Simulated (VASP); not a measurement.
# TiO2 in VASP: single point with PBE

Aim: the single point of TiO2 with PBE.

Everything below comes from runs of VASP 6.6.1. Logs are shortened: lines on timing, memory, paths and dates and some standing lists are left out, and cuts for length are marked.

## 1. The cell of the first run

The cell holds a slab with vacuum, 18 atoms: a = 2.940 Å, b = 6.505 Å, c = 23.043 Å, α = 90.00°, β = 90.00°, γ = 90.00°.

## 2. Single point, PBE

Input file INCAR:

```
PREC = Accurate
ENCUT = 520
EDIFF = 1E-6
ISMEAR = 0
SIGMA = 0.03
LREAL = False
LASPH = True
NELM = 120
ALGO = Normal
ISIF = 2
LWAVE = False
LCHARG = False
LDIPOL = True
IDIPOL = 3
DIPOL = 0.5 0.5 0.500
GGA = PE
NBANDS = 87
GGA_COMPAT = False
NELMDL = -8
```

Input file KPOINTS:

```
regular mesh
0
Gamma
  7 3 1
```

Input file POSCAR:

```
TiO2
1.0
    2.9400000000      0.0000000000      0.0000000000
    0.0000000000      6.5053824000      0.0000000000
    0.0000000000      0.0000000000     23.0425000000
O Ti
12 6
Direct
    0.0000000000      0.0000000000      0.3038076981
    0.5000000000      0.3143242086      0.3492943418
    0.5000000000      0.6856757914      0.3492943418
    0.0000000000      0.0000000000      0.4153004315
    0.0000000000      0.5000000000      0.4435027309
    0.5000000000      0.7954120722      0.5000015187
    0.5000000000      0.2045879278      0.5000015187
    0.0000000000      0.5000000000      0.5565001340
    0.0000000000      1.0000000000      0.5847026244
    0.5000000000      0.3143244229      0.6507084846
    0.5000000000      0.6856755771      0.6507084846
    0.0000000000      1.0000000000      0.6961953479
    0.0000000000      0.5000000000      0.3631896795
    0.5000000000      0.0000000000      0.3513315527
    0.0000000000      1.0000000000      0.5000015601
    0.5000000000      0.5000000000      0.5000014123
    0.0000000000      0.5000000000      0.6368127633
    0.5000000000      1.0000000000      0.6486714140
```

Potentials or basis: VASP PAW PBE potentials, release 64 (O, Ti_sv).

Command:

```sh
$ cat potpaw_PBE.64/O/POTCAR potpaw_PBE.64/Ti_sv/POTCAR > POTCAR
$ mpirun -np 1 vasp_std > vasp.out
```

OUTCAR:

```text
PREC = Accurate
   ENCUT = 520
   EDIFF = 1E-6
   ISMEAR = 0
   LREAL = False
   LASPH = True
   NELM = 120
   ISIF = 2
   GGA = PE
   NELMDL = -8

 ion  position               nearest neighbor table
   1  0.000  0.000  0.304-  14 1.83  14 1.83
   2  0.500  0.314  0.349-  13 1.93  13 1.93  14 2.05
   3  0.500  0.686  0.349-  13 1.93  13 1.93  14 2.05
   4  0.000  0.000  0.415-  15 1.95  14 2.08  14 2.08
   5  0.000  0.500  0.444-  13 1.85  16 1.96  16 1.96
   6  0.500  0.795  0.500-  16 1.92  15 1.98  15 1.98
   7  0.500  0.205  0.500-  16 1.92  15 1.98  15 1.98
   8  0.000  0.500  0.557-  17 1.85  16 1.96  16 1.96
   9  0.000  0.000  0.585-  15 1.95  18 2.08  18 2.08
  10  0.500  0.314  0.651-  17 1.93  17 1.93  18 2.05
  11  0.500  0.686  0.651-  17 1.93  17 1.93  18 2.05
  12  0.000  0.000  0.696-  18 1.83  18 1.83
  13  0.000  0.500  0.363-   5 1.85   3 1.93   2 1.93   2 1.93   3 1.93
  14  0.500  0.000  0.351-   1 1.83   1 1.83   3 2.05   2 2.05   4 2.08   4 2.08
  15  0.000  0.000  0.500-   9 1.95   4 1.95   7 1.98   6 1.98   6 1.98   7 1.98
  16  0.500  0.500  0.500-   6 1.92   7 1.92   5 1.96   5 1.96   8 1.96   8 1.96
  17  0.000  0.500  0.637-   8 1.85  10 1.93  11 1.93  10 1.93  11 1.93
  18  0.500  0.000  0.649-  12 1.83  12 1.83  10 2.05  11 2.05   9 2.08   9 2.08

  LATTYP: Found a simple orthorhombic cell.
 ALAT       =     2.9400000000
 B/A-ratio  =     2.2127151020
 C/A-ratio  =     7.8375850340

  Lattice vectors:

 A1 = (   2.9400000000,   0.0000000000,   0.0000000000)
 A2 = (   0.0000000000,   6.5053824000,   0.0000000000)
 A3 = (   0.0000000000,   0.0000000000,  23.0425000000)

Analysis of symmetry for initial positions (statically):
=====================================================================
 Subroutine PRICEL returns:
 Original cell was already a primitive cell.

 Routine SETGRP: Setting up the symmetry group for a
 simple orthorhombic supercell.

 Subroutine GETGRP returns: Found  8 space group operations
 (whereof  8 operations were pure point group operations)
 out of a pool of  8 trial point group operations.

The static configuration has the point symmetry D_2h.

Analysis of symmetry for dynamics (positions and initial velocities):
=====================================================================
 Subroutine PRICEL returns:
 Original cell was already a primitive cell.

 Routine SETGRP: Setting up the symmetry group for a
 simple orthorhombic supercell.

 Subroutine GETGRP returns: Found  8 space group operations
 (whereof  8 operations were pure point group operations)
 out of a pool of  8 trial point group operations.

The dynamic configuration has the point symmetry D_2h.

 Subroutine INISYM returns: Found  8 space group operations
 (whereof  8 operations are pure point group operations),
 and found     1 'primitive' translations

----------------------------------------------------------------------------------------

                                     Primitive cell

  volume of cell :     440.7068

  direct lattice vectors                    reciprocal lattice vectors
     2.940000000  0.000000000  0.000000000     0.340136054  0.000000000  0.000000000
     0.000000000  6.505382400  0.000000000     0.000000000  0.153718865  0.000000000
     0.000000000  0.000000000 23.042500000     0.000000000  0.000000000  0.043398069

  length of vectors
     2.940000000  6.505382400 23.042500000     0.340136054  0.153718865  0.043398069

  position of ions in fractional coordinates (direct lattice)
     0.000000000  0.000000000  0.303807698
     0.500000000  0.314324209  0.349294342
     0.500000000  0.685675791  0.349294342
     0.000000000  0.000000000  0.415300432
     0.000000000  0.500000000  0.443502731
     0.500000000  0.795412072  0.500001519
[... 10 lines left out ...]
     0.000000000  0.500000000  0.636812763
     0.500000000  0.000000000  0.648671414

  ion indices of the primitive-cell ions
   primitive index   ion index
                 1           1
                 2           2
                 3           3
                 4           4
                 5           5
                 6           6
[... 10 lines left out ...]
                17          17
                18          18

----------------------------------------------------------------------------------------

 KPOINTS: regular mesh

Automatic generation of k-mesh.
 Grid dimensions read from file:
 generate k-points for:    7    3    1

 Generating k-lattice:

  Cartesian coordinates                     Fractional coordinates (reciprocal lattice)
     0.048590865  0.000000000  0.000000000     0.142857143  0.000000000  0.000000000
     0.000000000  0.051239622  0.000000000     0.000000000  0.333333333  0.000000000
     0.000000000  0.000000000  0.043398069     0.000000000  0.000000000  1.000000000

  Length of vectors
     0.048590865  0.051239622  0.043398069

  Shift w.r.t. Gamma in fractional coordinates (k-lattice)
     0.000000000  0.000000000  0.000000000

 Subroutine IBZKPT returns following result:
 ===========================================

 Found      8 irreducible k-points:

 Following reciprocal coordinates:
            Coordinates               Weight
  0.000000  0.000000  0.000000      1.000000
  0.142857  0.000000  0.000000      2.000000
  0.285714  0.000000  0.000000      2.000000
  0.428571  0.000000  0.000000      2.000000
  0.000000  0.333333  0.000000      2.000000
  0.142857  0.333333  0.000000      4.000000
  0.285714  0.333333  0.000000      4.000000
  0.428571  0.333333  0.000000      4.000000
   k-points           NKPTS =      8   k-points in BZ     NKDIM =      8   number of bands    NBANDS=     87
   number of dos      NEDOS =    301   number of ions     NIONS =     18
   total plane-waves  NPLWV = 207360
   dimension x,y,z NGX =    24 NGY =   48 NGZ =  180
   dimension x,y,z NGXF=    48 NGYF=   96 NGZF=  360
   ions per type =              12   6
   NGX,Y,Z   is equivalent  to a cutoff of  13.57, 12.27, 12.99 a.u.
   NGXF,Y,Z  is equivalent  to a cutoff of  27.14, 24.53, 25.97 a.u.
 SYSTEM =  unknown system
   PREC   = accura    normal or accurate (medium, high low for compatibility)
   ISTART =      0    job   : 0-new  1-cont  2-samecut
   ICHARG =      2    charge: 1-file 2-atom 10-const
   ISPIN  =      1    spin polarized calculation?
   LNONCOLLINEAR =      F non collinear calculations
   LSORBIT =      F    spin-orbit coupling
   LASPH  =      T    aspherical Exc in radial PAW
   ENCUT  =  520.0 eV  38.22 Ry    6.18 a.u.   5.47 12.10 42.84*2*pi/ulx,y,z
   NELM   =    120;   NELMIN=  2; NELMDL= -8     # of ELM steps
   EDIFF  = 0.1E-05   stopping-criterion for ELM
   LREAL  =      F    real-space projection
   EDIFFG = 0.1E-04   stopping-criterion for IOM
   NSW    =      0    number of steps for IOM
   IBRION =     -1    ionic relax: 0-MD 1-quasi-New 2-CG
   NFREE  =      0    steps in history (QN), initial steepest desc. (CG)
   ISIF   =      2    stress and relaxation
   ISYM   =      2    0-nonsym 1-usesym 2-fastsym
   POTIM  = 0.5000    time-step for ionic-motion
   TEBEG  =    0.0;   TEEND  =   0.0 temperature during run
   PSTRESS=    0.0 pullay stress
   NELECT =     144.0000    total number of electrons
   NUPDOWN=      -1.0000    fix difference up-down
   EMIN   =  10.00;   EMAX   =-10.00  energy-range for DOS
   EFERMI =   0.00;   METHOD = LEGACY
   ISMEAR =     0;   SIGMA  =   0.03  broadening in eV -4-tet -1-fermi 0-gaus
   EFERMI_NEDOS =   21; number of points for ismear=-14 and -15
   IALGO  =     38    algorithm
   IMIX   =      4    mixing-type and parameters
     AMIX     =   0.40;   BMIX     =  1.00
     AMIX_MAG =   1.60;   BMIX_MAG =  1.00
  volume/ion in A,a.u.               =      24.48       165.22
  Fermi-wavevector in a.u.,A,eV,Ry     =   1.127576  2.130809 17.298817  1.271427
  Thomas-Fermi vector in A             =   2.264262
   LORBIT       =      0    0 simple, 1 ext, 2 COOP (PROOUT), +10 PAW based schemes
   GGA     = PE    functional components
   LHFCALC =     F    Hartree Fock is set to
   AEXX    =    0.0000 exact exchange contribution
   IVDW    =     0    specifies the selected vdW correction
   LEPSILON=     F    determine dielectric tensor
   LRPA    =     F    only Hartree local field effects (RPA)
 non-spin polarized calculation
 Gauss-broadening in eV      SIGMA  =   0.03
  energy-cutoff  :      520.00
  volume of cell :      440.71
 maximum number of plane-waves:     11928
 NGX is ok and might be reduce to    24
   NGX = 11   NGY = 25   NGZ = 85

 number of electron     143.9999952 magnetization

 dipolmoment           0.000000      0.000000     -0.003823 electrons x Angstroem

 Free energy of the ion-electron system (eV)
  ---------------------------------------------------
  ext. energy  EPLUGINS =         0.00000000
  ---------------------------------------------------
  free energy    TOTEN  =      -159.31823830 eV

  energy without entropy =     -159.31823830  energy(sigma->0) =     -159.31823830

 E-fermi :  -2.1041     XC(G=0):  -5.4069

 val. band max:       -2.2350867895   @ k =   0.0000   0.0000   0.0000
 cond. band min:      -0.8769125834   @ k =   0.0000   0.0000   0.0000
 fundamental gap:      1.3581742061
 Fermi energy:        -2.1040868447

 k-point     1 :       0.0000    0.0000    0.0000
  band No.  band energies     occupation
      1     -59.6607      2.00000
      2     -59.3074      2.00000
      3     -59.2839      2.00000
      4     -58.8320      2.00000
      5     -58.1992      2.00000
      6     -58.1751      2.00000
[... 76 lines left out ...]
     83       1.0966      0.00000
     84       1.1970      0.00000

 k-point     2 :       0.1429    0.0000    0.0000
  band No.  band energies     occupation
      1     -59.6526      2.00000
      2     -59.2991      2.00000
      3     -59.2756      2.00000
      4     -58.8242      2.00000
      5     -58.1907      2.00000
      6     -58.1666      2.00000
[... 515 lines left out ...]
  band No.  band energies     occupation
      1     -59.6200      2.00000
      2     -59.2655      2.00000
      3     -59.2420      2.00000
      4     -58.7928      2.00000
      5     -58.1563      2.00000
      6     -58.1322      2.00000
[... 76 lines left out ...]
     83       1.2564      0.00000
     84       1.3175      0.00000
 [bands above 84 left out]

------------------------ aborting loop because EDIFF is reached ----------------------------------------

 vacuum level on the upper side and lower side of the slab       (xc-potential included)        -0.121        -0.086

  FORCE on cell =-STRESS in cart. coord.  units (eV):
  Direction    XX          YY          ZZ          XY          YZ          ZX
  --------------------------------------------------------------------------------------
  -------------------------------------------------------------------------------------
  Total        4.1829217      6.4382891      0.6812021      0.0000000      0.0000000      0.0000000
  in kB       15.2068956     23.4062208      2.4764913      0.0000000      0.0000000      0.0000000
  external PRESSURE =      13.6965359 kB  Pullay stress =       0.0000000 kB

 VOLUME and BASIS-vectors are now :
 -----------------------------------------------------------------------------
  energy-cutoff  :      520.00
  volume of cell :      440.71
      direct lattice vectors                 reciprocal lattice vectors
     2.940000000  0.000000000  0.000000000     0.340136054  0.000000000  0.000000000
     0.000000000  6.505382400  0.000000000     0.000000000  0.153718865  0.000000000
     0.000000000  0.000000000 23.042500000     0.000000000  0.000000000  0.043398069

 POSITION                                       TOTAL-FORCE (eV/Angst)
 -----------------------------------------------------------------------------------
      0.00000      0.00000      7.00049         0.000000     -0.000000     -0.092772
      1.47000      2.04480      8.04861        -0.000000     -0.058489     -0.004321
      1.47000      4.46058      8.04861         0.000000      0.058489     -0.004321
      0.00000      0.00000      9.56956         0.000000     -0.000000      0.004072
      0.00000      3.25269     10.21941        -0.000000     -0.000000      0.034212
      1.47000      5.17446     11.52128         0.000000      0.005109      0.000000
[... 10 lines left out ...]
      0.00000      3.25269     14.67376         0.000000     -0.000000      0.076583
      1.47000      0.00000     14.94701         0.000000     -0.000000     -0.045568
 -----------------------------------------------------------------------------------
    total drift:                                0.000000      0.000000     -1.365173

  FREE ENERGIE OF THE ION-ELECTRON SYSTEM (eV)
  ---------------------------------------------------
  free  energy   TOTEN  =      -159.3182382972 eV

  energy  without entropy=     -159.3182382972  energy(sigma->0) =     -159.31823830

 vacuum level on the upper side and lower side of the slab         5.140         5.176
```

Wall time 18 min (1 thread of Oxide Virtual Turin-like, shared host); peak memory 0.54 GiB.

Results:

* Free energy: -159.3182 eV
* Largest force: 0.093 eV/Å
* Band gap on the k mesh: 1.36 eV

Forces on the atoms (eV/Å):
```
O    0.000  0.000 -0.093
O    0.000 -0.058 -0.004
O    0.000  0.058 -0.004
O    0.000  0.000  0.004
O    0.000  0.000  0.034
O    0.000  0.005  0.000
O    0.000 -0.005  0.000
O    0.000  0.000 -0.034
O    0.000  0.000 -0.004
O    0.000 -0.058  0.004
O    0.000  0.058  0.004
O    0.000  0.000  0.093
Ti   0.000  0.000 -0.077
Ti   0.000  0.000  0.046
Ti   0.000  0.000  0.000
Ti   0.000  0.000  0.000
Ti   0.000  0.000  0.077
Ti   0.000  0.000 -0.046
```

Levels at points of the mesh, in eV from the valence-band top:
| k point | band 70 | band 71 | band 72 | band 73 | band 74 | band 75 |
| --- | --- | --- | --- | --- | --- | --- |
| (0.00, 0.00, 0.00) | -0.05 | 0.00 | 0.00 | 1.36 | 1.85 | 2.11 |
